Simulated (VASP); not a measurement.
# TiC (Fmmm) in VASP: notebook

TiC is run at these levels: PBE; tasks: single point.

Everything below comes from runs of VASP 6.6.1. Logs are shortened: lines on timing, memory, paths and dates and some standing lists are left out, and cuts for length are marked.

**1. The cell of the first run**

The structure is orthorhombic, space group Fmmm (No. 69). The conventional cell has a = 4.008 Å, b = 4.333 Å, c = 4.658 Å, α = 90.00°, β = 90.00°, γ = 90.00°. Within 2.7 Å of Ti (site symmetry mmm) lie 6 C at 2.00 to 2.33 Å. C (site symmetry mmm) has 6 Ti at 2.00 to 2.33 Å within 2.7 Å.

**2. Single point, PBE (strain -0.0750 x Voigt [1, -1, 0, 0, 0, 0])**

INCAR

```
SYSTEM = TiC
  ALGO = Normal
  EDIFF = 1E-6
  ENCUT = 520
  GGA = PE
  ISIF = 2
  ISMEAR = 0
  LASPH = .True.
  LCHARG = .False.
  LREAL = .False.
  LWAVE = .False.
  NBANDS = 15
  NELM = 100
  PREC = Accurate
  SIGMA = 0.15
```

KPOINTS

```
k-points
0
Gamma
  24 24 24
  0 0 0
```

POSCAR

```
TiC
1.0
    0.0000000000      2.3289461384      2.1664615241
    2.0039769098      0.0000000000      2.1664615241
    2.0039769098      2.3289461384      0.0000000000
Ti C
1 1
Direct
    0.0000000000      0.0000000000      0.0000000000
    0.5000000000      0.5000000000      0.5000000000
```

Potentials or basis: VASP PAW PBE potentials, release 64 (Ti_sv, C).

Launch:

```
cat potpaw_PBE.64/Ti_sv/POTCAR potpaw_PBE.64/C/POTCAR > POTCAR
mpirun -np 1 vasp_std > vasp.out
```

OUTCAR:

```text
SYSTEM = TiC
   EDIFF = 1E-6
   ENCUT = 520
   GGA = PE
   ISIF = 2
   ISMEAR = 0
   LASPH = .True.
   LREAL = .False.
   NELM = 100
   PREC = Accurate

 ion  position               nearest neighbor table
   1  0.000  0.000  0.000-   2 2.00   2 2.00   2 2.17   2 2.17   2 2.33   2 2.33
   2  0.500  0.500  0.500-   1 2.00   1 2.00   1 2.17   1 2.17   1 2.33   1 2.33

  LATTYP: Found a face centered orthorhombic cell.
 ALAT       =     4.0079538196
 B/A-ratio  =     1.0810810811
 C/A-ratio  =     1.1621621622

  Lattice vectors:

 A1 = (   0.0000000000,   2.3289461384,  -2.1664615241)
 A2 = (   2.0039769098,   2.3289461384,   0.0000000000)
 A3 = (   2.0039769098,   0.0000000000,  -2.1664615241)

Analysis of symmetry for initial positions (statically):
=====================================================================
 Subroutine PRICEL returns:
 Original cell was already a primitive cell.

 Routine SETGRP: Setting up the symmetry group for a
 face centered orthorhombic supercell.

 Subroutine GETGRP returns: Found  8 space group operations
 (whereof  8 operations were pure point group operations)
 out of a pool of  8 trial point group operations.

The static configuration has the point symmetry D_2h.

Analysis of symmetry for dynamics (positions and initial velocities):
=====================================================================
 Subroutine PRICEL returns:
 Original cell was already a primitive cell.

 Routine SETGRP: Setting up the symmetry group for a
 face centered orthorhombic supercell.

 Subroutine GETGRP returns: Found  8 space group operations
 (whereof  8 operations were pure point group operations)
 out of a pool of  8 trial point group operations.

The dynamic configuration has the point symmetry D_2h.

 Subroutine INISYM returns: Found  8 space group operations
 (whereof  8 operations are pure point group operations),
 and found     1 'primitive' translations

----------------------------------------------------------------------------------------

                                     Primitive cell

  volume of cell :      20.2224

  direct lattice vectors                    reciprocal lattice vectors
     0.000000000  2.328946138  2.166461524    -0.249503873  0.214689379  0.230791082
     2.003976910  0.000000000  2.166461524     0.249503873 -0.214689379  0.230791082
     2.003976910  2.328946138  0.000000000     0.249503873  0.214689379 -0.230791082

  length of vectors
[... 92 lines left out ...]
   PSTRESS=    0.0 pullay stress
   NELECT =      16.0000    total number of electrons
   NUPDOWN=      -1.0000    fix difference up-down
   EMIN   =  10.00;   EMAX   =-10.00  energy-range for DOS
   EFERMI =   0.00;   METHOD = LEGACY
   ISMEAR =     0;   SIGMA  =   0.15  broadening in eV -4-tet -1-fermi 0-gaus
   EFERMI_NEDOS =   21; number of points for ismear=-14 and -15
   IALGO  =     38    algorithm
   IMIX   =      4    mixing-type and parameters
     AMIX     =   0.40;   BMIX     =  1.00
     AMIX_MAG =   1.60;   BMIX_MAG =  1.00
  volume/ion in A,a.u.               =      10.11        68.23
  Fermi-wavevector in a.u.,A,eV,Ry     =   1.514155  2.861339 31.193622  2.292667
  Thomas-Fermi vector in A             =   2.623851
   LORBIT       =      0    0 simple, 1 ext, 2 COOP (PROOUT), +10 PAW based schemes
   GGA     = PE    functional components
   LHFCALC =     F    Hartree Fock is set to
   AEXX    =    0.0000 exact exchange contribution
   IVDW    =     0    specifies the selected vdW correction
   LEPSILON=     F    determine dielectric tensor
   LRPA    =     F    only Hartree local field effects (RPA)
 non-spin polarized calculation
 Gauss-broadening in eV      SIGMA  =   0.15
  energy-cutoff  :      520.00
  volume of cell :       20.22
 maximum number of plane-waves:       562
   NGX = 11   NGY = 11   NGZ = 11

 number of electron      16.0000002 magnetization

 Free energy of the ion-electron system (eV)
  ---------------------------------------------------
  ext. energy  EPLUGINS =         0.00000000
  ---------------------------------------------------
  free energy    TOTEN  =       -18.41025807 eV

  energy without entropy =      -18.40701153  energy(sigma->0) =      -18.40863480

 E-fermi :   9.4980     XC(G=0): -12.6885

 val. band max:        9.4942179439   @ k =   0.0833   0.0000   0.0417
 cond. band min:       9.4981069043   @ k =   0.2917   0.2500   0.0417
 fundamental gap:      0.0038889605
 Fermi energy:         9.4979985509

 k-point     1 :       0.0000    0.0000    0.0000
  band No.  band energies     occupation
      1     -47.0392      2.00000
      2     -23.1825      2.00000
      3     -23.0342      2.00000
      4     -23.0005      2.00000
      5      -2.9571      2.00000
      6       9.6745      0.09602
      7      10.2506      0.00000
      8      10.5339      0.00000
      9      10.7835      0.00000
     10      10.8659      0.00000
     11      11.1236      0.00000
     12      11.4877      0.00000
     13      11.5040      0.00000
     14      20.4537      0.00000
[... 401 lines left out ...]
      2     -23.5707      2.00000
      3     -23.2283      2.00000
      4     -23.0234      2.00000
      5       0.4039      2.00000
      6       3.9130      2.00000
      7       6.3872      2.00000
      8       6.6089      2.00000
      9      12.1515      0.00000
     10      12.6008      0.00000
     11      13.6827      0.00000
     12      16.5235      0.00000
     13      17.9164      0.00000
     14      18.4621      0.00000
     15      23.6892      0.00000

 [... further k-points ...]

------------------------ aborting loop because EDIFF is reached ----------------------------------------

  FORCE on cell =-STRESS in cart. coord.  units (eV):
  Direction    XX          YY          ZZ          XY          YZ          ZX
  --------------------------------------------------------------------------------------
  -------------------------------------------------------------------------------------
  Total        5.8675215     -2.4085563      0.2415502      0.0000000      0.0000000      0.0000000
  in kB      464.8706603   -190.8245520     19.1374854      0.0000000      0.0000000      0.0000000
  external PRESSURE =      97.7278646 kB  Pullay stress =       0.0000000 kB

 VOLUME and BASIS-vectors are now :
 -----------------------------------------------------------------------------
  energy-cutoff  :      520.00
  volume of cell :       20.22
      direct lattice vectors                 reciprocal lattice vectors
     0.000000000  2.328946138  2.166461524    -0.249503873  0.214689379  0.230791082
     2.003976910  0.000000000  2.166461524     0.249503873 -0.214689379  0.230791082
     2.003976910  2.328946138  0.000000000     0.249503873  0.214689379 -0.230791082

 POSITION                                       TOTAL-FORCE (eV/Angst)
 -----------------------------------------------------------------------------------
      0.00000      0.00000      0.00000         0.000000      0.000000      0.000000
      2.00398      2.32895      2.16646        -0.000000     -0.000000     -0.000000
 -----------------------------------------------------------------------------------
    total drift:                                0.000000     -0.000000     -0.000000

  FREE ENERGIE OF THE ION-ELECTRON SYSTEM (eV)
  ---------------------------------------------------
  free  energy   TOTEN  =       -18.4102580698 eV

  energy  without entropy=      -18.4070115283  energy(sigma->0) =      -18.40863480
```

OSZICAR:

```text
N       E                     dE             d eps       ncg     rms          rms(c)
DAV:   1     0.119260627747E+03    0.11926E+03   -0.79766E+03 59174   0.128E+03
DAV:   2    -0.162378741447E+02   -0.13550E+03   -0.12670E+03 63223   0.334E+02
DAV:   3    -0.237295903587E+02   -0.74917E+01   -0.73631E+01 75669   0.778E+01
DAV:   4    -0.239723032068E+02   -0.24271E+00   -0.24246E+00 74774   0.128E+01
DAV:   5    -0.239786721452E+02   -0.63689E-02   -0.63679E-02 76359   0.182E+00    0.191E+01
DAV:   6    -0.190112401309E+02    0.49674E+01   -0.12117E+01 83488   0.565E+01    0.690E+00
DAV:   7    -0.184383831768E+02    0.57286E+00   -0.20837E+00 67786   0.207E+01    0.522E+00
DAV:   8    -0.184106247658E+02    0.27758E-01   -0.13023E-01 70915   0.431E+00    0.282E+00
DAV:   9    -0.184120617215E+02   -0.14370E-02   -0.64946E-02 80061   0.303E+00    0.667E-01
DAV:  10    -0.184109543393E+02    0.11074E-02   -0.86495E-03 76063   0.133E+00    0.402E-01
DAV:  11    -0.184102857904E+02    0.66855E-03   -0.16987E-03 69335   0.554E-01    0.416E-02
DAV:  12    -0.184102604024E+02    0.25388E-04   -0.13161E-04 64245   0.126E-01    0.127E-02
DAV:  13    -0.184102583867E+02    0.20157E-05   -0.72632E-06 76812   0.359E-02    0.522E-03
DAV:  14    -0.184102580698E+02    0.31684E-06   -0.17168E-07 38276   0.447E-03
   1 F= -.18410258E+02 E0= -.18408635E+02  d E =-.324654E-02
```

Wall time 13 min (1 thread of Intel Xeon 8259CL, shared host); peak memory 0.67 GiB.

Results:

* Free energy: -18.4103 eV
* Pressure: 9.8 GPa
* Band gap on the k mesh: zero (bands 8 and 9 overlap by 2.14 eV)

Caveat: the cell differs from its parent crystal (strain -0.0750 x Voigt [1, -1, 0, 0, 0, 0]); the stress differs along the axes, from -19 to 46 GPa.

**3. Single point, PBE (strain +0.0562 x Voigt [1, -1, 0, 0, 0, 0])**

INCAR

```
SYSTEM = TiC
PREC = Accurate
ENCUT = 520
EDIFF = 1E-7
ISMEAR = 0
SIGMA = 0.15
LREAL = .False.
LASPH = .True.
NELM = 100
ALGO = Normal
ISIF = 2
LWAVE = .False.
LCHARG = .False.
GGA = PE
NBANDS = 15
```

KPOINTS

```
Automatic mesh
0
Gamma
  24 24 24
  0 0 0
```

POSCAR

```
TiC
1.0
    0.0000000000      2.0447063864      2.1664615241
    2.2882166618      0.0000000000      2.1664615241
    2.2882166618      2.0447063864      0.0000000000
Ti C
1 1
Direct
    0.0000000000      0.0000000000      0.0000000000
    0.5000000000      0.5000000000      0.5000000000
```

Potentials or basis: VASP PAW PBE potentials, release 64 (Ti_sv, C).

Launch:

```
cat potpaw_PBE.64/Ti_sv/POTCAR potpaw_PBE.64/C/POTCAR > POTCAR
mpirun -np 1 vasp_std > vasp.out
```

Wall time 14 min (1 thread of Intel Xeon 8259CL, shared host); peak memory 0.67 GiB.

The run converged. Its results:

```yaml
Free_energy: -18.5474 eV
Pressure: 5.5 GPa
Band_gap_on_the_k_mesh: zero (bands 8 and 9 overlap by 2.03 eV)
```

Stress tensor (GPa, compression positive):
```
-15.68   0.00   0.00
  0.00  31.22   0.00
  0.00   0.00   1.10
```

Levels at points of the mesh, in eV from the Fermi level:
| k point | band 5 | band 6 | band 7 | band 8 | band 9 | band 10 | band 11 | band 12 |
| --- | --- | --- | --- | --- | --- | --- | --- | --- |
| (0.00, 0.00, 0.00) | -12.43 | 0.30 | 0.72 | 1.12 | 1.23 | 1.45 | 1.64 | 1.90 |
| (0.50, 0.00, 0.00) | -8.88 | -5.87 | -3.08 | -2.93 | 2.73 | 3.16 | 4.24 | 7.48 |
| (0.50, 0.50, 0.00) | -10.18 | -3.46 | -1.57 | -0.02 | 0.07 | 2.55 | 3.15 | 3.85 |
| (0.50, 0.00, 0.50) | -10.08 | -2.77 | -1.72 | -0.48 | -0.45 | 2.73 | 3.32 | 3.75 |
| (0.00, 0.50, 0.50) | -10.30 | -3.99 | -1.54 | 0.32 | 0.44 | 2.67 | 3.33 | 3.58 |

Caveat: the cell differs from its parent crystal (strain +0.0562 x Voigt [1, -1, 0, 0, 0, 0]); the stress differs along the axes, from -16 to 31 GPa.
